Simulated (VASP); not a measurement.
# BN in VASP: a series of runs

Runs on BN. Level: r2SCAN. Tasks: single point.

All numbers are computed with VASP 6.6.1; they aren't measurements. Logs are shortened: lines on timing, memory, paths and dates and some standing lists are left out, and cuts for length are marked.

**1. The cell of the first run**

The cell holds a slab with vacuum, 2 atoms: a = 2.457 Å, b = 2.457 Å, c = 28.000 Å, α = 90.00°, β = 90.00°, γ = 120.00°.

**2. Single point, r2SCAN**

POSCAR reads:

```
BN
1.0
    2.4570000000      0.0000000000      0.0000000000
   -1.2285000000      2.1278244171      0.0000000000
    0.0000000000      0.0000000000     28.0000000000
B N
1 1
Direct
    0.3333333333      0.6666666667      0.5051071429
    0.6666666667      0.3333333333      0.4948928571
```

INCAR.step1 reads:

```
PREC     = Accurate       # precision mode
ENCUT    = 580            # plane-wave cutoff, eV
ISMEAR   = 0              # smearing method
SIGMA    = 0.02           # smearing width, eV
LREAL    = False          # projectors in reciprocal space
LASPH    = True           # aspherical terms in the spheres
NELM     = 120            # most SCF steps
LDIPOL   = True         
IDIPOL   = 3            
DIPOL    = 0.5 0.5 0.500
NBANDS   = 11             # bands
GGA      = PE             # functional
ALGO     = Normal         # electronic algorithm
EDIFF    = 1E-5           # SCF threshold, eV
LWAVE    = True           # write WAVECAR
LCHARG   = False          # write CHGCAR
GGA_COMPAT= False        
NELMDL   = -8
```

INCAR.step2 reads:

```
PREC     = Accurate       # precision mode
ENCUT    = 580            # plane-wave cutoff, eV
EDIFF    = 1E-6           # SCF threshold, eV
ISMEAR   = 0              # smearing method
SIGMA    = 0.02           # smearing width, eV
LREAL    = False          # projectors in reciprocal space
LASPH    = True           # aspherical terms in the spheres
NELM     = 120            # most SCF steps
ALGO     = Normal         # electronic algorithm
ISIF     = 2              # what is computed and relaxed
LWAVE    = False          # write WAVECAR
LCHARG   = True           # write CHGCAR
LDIPOL   = True         
IDIPOL   = 3            
DIPOL    = 0.5 0.5 0.500
METAGGA  = R2SCAN         # meta-GGA
LMIXTAU  = True         
LELF     = True           # ELF
LVHAR    = True         
LVACPOTAV= True         
NBANDS   = 11             # bands
ISTART   = 1            
GGA_COMPAT= False
```

KPOINTS reads:

```
regular mesh
0
Gamma
  12 12 1
```

Potentials or basis: VASP PAW PBE potentials, release 64 (B, N).

Run with:

```
$ cat potpaw_PBE.64/B/POTCAR potpaw_PBE.64/N/POTCAR > POTCAR
$ cp INCAR.step1 INCAR
$ mpirun -np 1 vasp_std > vasp.out
$ cp INCAR.step2 INCAR
$ mpirun -np 1 vasp_std > vasp.out
```

OUTCAR:

```text
PREC = Accurate
   ENCUT = 580
   EDIFF = 1E-6
   ISMEAR = 0
   LREAL = False
   LASPH = True
   NELM = 120
   ISIF = 2
   METAGGA = R2SCAN
   ISTART = 1

 ion  position               nearest neighbor table
   1  0.333  0.667  0.505-   2 1.45   2 1.45   2 1.45
   2  0.667  0.333  0.495-   1 1.45   1 1.45   1 1.45

  LATTYP: Found a hexagonal cell.
 ALAT       =     2.4570000000
 C/A-ratio  =    11.3960113960

  Lattice vectors:

 A1 = (   2.4570000000,   0.0000000000,   0.0000000000)
 A2 = (  -1.2285000000,   2.1278244171,   0.0000000000)
 A3 = (   0.0000000000,   0.0000000000,  28.0000000000)

Analysis of symmetry for initial positions (statically):
=====================================================================
 Subroutine PRICEL returns:
 Original cell was already a primitive cell.

 Routine SETGRP: Setting up the symmetry group for a
 hexagonal supercell.

 Subroutine GETGRP returns: Found  6 space group operations
 (whereof  6 operations were pure point group operations)
 out of a pool of 24 trial point group operations.

The static configuration has the point symmetry C_3v.

Analysis of symmetry for dynamics (positions and initial velocities):
=====================================================================
 Subroutine PRICEL returns:
 Original cell was already a primitive cell.

 Routine SETGRP: Setting up the symmetry group for a
 hexagonal supercell.

 Subroutine GETGRP returns: Found  6 space group operations
 (whereof  6 operations were pure point group operations)
 out of a pool of 24 trial point group operations.

The dynamic configuration has the point symmetry C_3v.

 Subroutine INISYM returns: Found  6 space group operations
 (whereof  6 operations are pure point group operations),
 and found     1 'primitive' translations

----------------------------------------------------------------------------------------

                                     Primitive cell

  volume of cell :     146.3858

  direct lattice vectors                    reciprocal lattice vectors
     2.457000000  0.000000000  0.000000000     0.407000407  0.234981795  0.000000000
    -1.228500000  2.127824417  0.000000000     0.000000000  0.469963589  0.000000000
     0.000000000  0.000000000 28.000000000     0.000000000  0.000000000  0.035714286

  length of vectors
     2.457000000  2.457000000 28.000000000     0.469963589  0.469963589  0.035714286

[... 83 lines left out ...]
   TEBEG  =    0.0;   TEEND  =   0.0 temperature during run
   PSTRESS=    0.0 pullay stress
   NELECT =       8.0000    total number of electrons
   NUPDOWN=      -1.0000    fix difference up-down
   EMIN   =  10.00;   EMAX   =-10.00  energy-range for DOS
   EFERMI =   0.00;   METHOD = LEGACY
   ISMEAR =     0;   SIGMA  =   0.02  broadening in eV -4-tet -1-fermi 0-gaus
   EFERMI_NEDOS =   21; number of points for ismear=-14 and -15
   IALGO  =     38    algorithm
   IMIX   =      4    mixing-type and parameters
     AMIX     =   0.40;   BMIX     =  1.00
     AMIX_MAG =   1.60;   BMIX_MAG =  1.00
  volume/ion in A,a.u.               =      73.19       493.93
  Fermi-wavevector in a.u.,A,eV,Ry     =   0.621258  1.174007  5.251321  0.385961
  Thomas-Fermi vector in A             =   1.680698
   LORBIT       =      0    0 simple, 1 ext, 2 COOP (PROOUT), +10 PAW based schemes
   METAGGA = R2SCAN    functional components
   LHFCALC =     F    Hartree Fock is set to
   AEXX    =    0.0000 exact exchange contribution
   IVDW    =     0    specifies the selected vdW correction
   LEPSILON=     F    determine dielectric tensor
   LRPA    =     F    only Hartree local field effects (RPA)
 non-spin polarized calculation
 Gauss-broadening in eV      SIGMA  =   0.02
  energy-cutoff  :      580.00
  volume of cell :      146.39
 maximum number of plane-waves:      4684
 NGX is ok and might be reduce to    20
   NGX =  9   NGY =  9   NGZ =109

 number of electron       7.9999999 magnetization

 dipolmoment           0.000000      0.000000     -0.066851 electrons x Angstroem

 Free energy of the ion-electron system (eV)
  ---------------------------------------------------
  ext. energy  EPLUGINS =         0.00000000
  ---------------------------------------------------
  free energy    TOTEN  =       -18.59692532 eV

  energy without entropy =      -18.59692532  energy(sigma->0) =      -18.59692532

 E-fermi :  -4.9132     XC(G=0):  -1.5313

 val. band max:       -5.0588649969   @ k =   0.3333   0.3333   0.0000
 cond. band min:      -1.0644598681   @ k =   0.0000   0.0000   0.0000
 fundamental gap:      3.9944051288
 Fermi energy:        -4.9132285527

 k-point     1 :       0.0000    0.0000    0.0000
  band No.  band energies     occupation
      1     -23.8625      2.00000
      2     -10.6322      2.00000
      3      -5.6812      2.00000
      4      -5.6812      2.00000
      5      -1.0645      0.00000
      6       0.0682      0.00000
      7       0.7152      0.00000
      8       1.6019      0.00000
      9       2.1411      0.00000
     10       2.7413      0.00000
     11       2.8509      0.00000
[... 239 lines left out ...]
 k-point    19 :       0.3333    0.3333    0.0000
  band No.  band energies     occupation
      1     -19.7599      2.00000
      2     -12.9850      2.00000
      3     -12.3323      2.00000
      4      -5.0589      2.00000
      5      -0.0460      0.00000
      6       6.8640      0.00000
      7       9.9078      0.00000
      8      10.3583      0.00000
      9      10.9305      0.00000
     10      11.1108      0.00000
     11      11.1477      0.00000

------------------------ aborting loop because EDIFF is reached ----------------------------------------

  FORCE on cell =-STRESS in cart. coord.  units (eV):
  Direction    XX          YY          ZZ          XY          YZ          ZX
  --------------------------------------------------------------------------------------
  -------------------------------------------------------------------------------------
  Total        1.9841850      1.9841850     -1.2617337      0.0000000      0.0000000      0.0000000
  in kB       21.7166972     21.7166972    -13.8095431      0.0000000      0.0000000      0.0000000
  external PRESSURE =       9.8746171 kB  Pullay stress =       0.0000000 kB

 VOLUME and BASIS-vectors are now :
 -----------------------------------------------------------------------------
  energy-cutoff  :      580.00
  volume of cell :      146.39
      direct lattice vectors                 reciprocal lattice vectors
     2.457000000  0.000000000  0.000000000     0.407000407  0.234981795  0.000000000
    -1.228500000  2.127824417  0.000000000     0.000000000  0.469963589  0.000000000
     0.000000000  0.000000000 28.000000000     0.000000000  0.000000000  0.035714286

 POSITION                                       TOTAL-FORCE (eV/Angst)
 -----------------------------------------------------------------------------------
     -0.00000      1.41855     14.14300        -0.000000     -0.000000     -4.364468
      1.22850      0.70927     13.85700         0.000000      0.000000      4.364468
 -----------------------------------------------------------------------------------
    total drift:                                0.000000     -0.000000      0.000273

  FREE ENERGIE OF THE ION-ELECTRON SYSTEM (eV)
  ---------------------------------------------------
  free  energy   TOTEN  =       -18.5969253200 eV

  energy  without entropy=      -18.5969253200  energy(sigma->0) =      -18.59692532

 vacuum level on the upper side and lower side of the slab        -0.169         2.144
```

OSZICAR.step1:

```text
N       E                     dE             d eps       ncg     rms          rms(c)
DAV:   1     0.711316924686E+02    0.71132E+02   -0.31855E+03   418   0.556E+02
DAV:   2    -0.114550465619E+02   -0.82587E+02   -0.65181E+02   608   0.110E+02
DAV:   3    -0.189771143560E+02   -0.75221E+01   -0.75145E+01   581   0.521E+01
[... 14 lines left out ...]
DAV:  18    -0.169621180642E+02   -0.29995E-03   -0.32402E-05   507   0.281E-02    0.576E-03
DAV:  19    -0.169622472992E+02   -0.12923E-03   -0.10202E-05   513   0.133E-02    0.242E-03
DAV:  20    -0.169622991926E+02   -0.51893E-04   -0.53959E-06   504   0.812E-03    0.188E-03
DAV:  21    -0.169623300336E+02   -0.30841E-04   -0.20214E-06   491   0.492E-03    0.111E-03
DAV:  22    -0.169623334825E+02   -0.34489E-05   -0.25743E-08   551   0.115E-03
   1 F= -.16962333E+02 E0= -.16962333E+02  d E =-.387047E-36
```

Wall time 1.9 min (1 thread of AMD EPYC 9R45 (Zen 5), shared host); peak memory 0.29 GiB.

What came out:

```yaml
Free_energy: -18.5969 eV
Largest_force: 4.364 eV/Å
Band_gap_on_the_k_mesh: 3.99 eV, indirect (least direct gap 4.62 eV)
```

Forces in eV/Å, atoms in the order of the input:
```
B    0.000  0.000 -4.364
N    0.000  0.000  4.364
```

Caveat: the PAW data sets were made with another functional, which shifts forces and pressure a little.

**3. Single point, r2SCAN**

POSCAR reads:

```
BN
1.0
    2.4570000000      0.0000000000      0.0000000000
   -1.2285000000      2.1278244171      0.0000000000
    0.0000000000      0.0000000000     28.0000000000
B N
1 1
Direct
    0.3333333333      0.6666666667      0.5101964286
    0.6666666667      0.3333333333      0.4898035714
```

INCAR.step1 reads:

```
ALGO     = Normal         # electronic algorithm
DIPOL    = 0.5 0.5 0.500
EDIFF    = 1E-5           # SCF threshold, eV
ENCUT    = 580            # plane-wave cutoff, eV
GGA      = PE             # functional
GGA_COMPAT= False        
IDIPOL   = 3            
ISMEAR   = 0              # smearing method
LASPH    = True           # aspherical terms in the spheres
LCHARG   = False          # write CHGCAR
LDIPOL   = True         
LREAL    = False          # projectors in reciprocal space
LWAVE    = True           # write WAVECAR
NBANDS   = 11             # bands
NELM     = 120            # most SCF steps
NELMDL   = -8           
PREC     = Accurate       # precision mode
SIGMA    = 0.02           # smearing width, eV
```

INCAR.step2 reads:

```
ALGO     = Normal         # electronic algorithm
DIPOL    = 0.5 0.5 0.500
EDIFF    = 1E-6           # SCF threshold, eV
ENCUT    = 580            # plane-wave cutoff, eV
GGA_COMPAT= False        
IDIPOL   = 3            
ISIF     = 2              # what is computed and relaxed
ISMEAR   = 0              # smearing method
ISTART   = 1            
LASPH    = True           # aspherical terms in the spheres
LCHARG   = False          # write CHGCAR
LDIPOL   = True         
LMIXTAU  = True         
LREAL    = False          # projectors in reciprocal space
LWAVE    = False          # write WAVECAR
METAGGA  = R2SCAN         # meta-GGA
NBANDS   = 11             # bands
NELM     = 120            # most SCF steps
PREC     = Accurate       # precision mode
SIGMA    = 0.02           # smearing width, eV
```

KPOINTS reads:

```
k-points
0
Gamma
  12 12 1
```

Potentials or basis: VASP PAW PBE potentials, release 64 (B, N).

Run with:

```
$ cat potpaw_PBE.64/B/POTCAR potpaw_PBE.64/N/POTCAR > POTCAR
$ cp INCAR.step1 INCAR
$ mpirun -np 1 vasp_std > vasp.out
$ cp INCAR.step2 INCAR
$ mpirun -np 1 vasp_std > vasp.out
```

It took 2 min on 1 thread of AMD EPYC 9R45 (Zen 5), shared host; peak memory 0.28 GiB.

The run converged. Its results:

```
Free energy            : -16.7204 eV
Largest force          : 8.787 eV/Å
Band gap on the k mesh : 1.33 eV, direct
```

Forces on the atoms (eV/Å):
```
B    0.000  0.000 -8.787
N    0.000  0.000  8.787
```

Levels at points of the mesh, in eV from the valence-band top:
```
           k point  band 1  band 2  band 3  band 4  band 5  band 6  band 7  band 8  band 9
(0.00, 0.00, 0.00)  -19.15   -6.57    0.00    0.00    1.33    3.50    4.07    5.00    6.22
(0.50, 0.00, 0.00)  -15.45   -9.24   -3.00   -1.96    2.33    8.35   11.33   11.60   11.94
```

Caveat: the PAW data sets were made with another functional, which shifts forces and pressure a little.
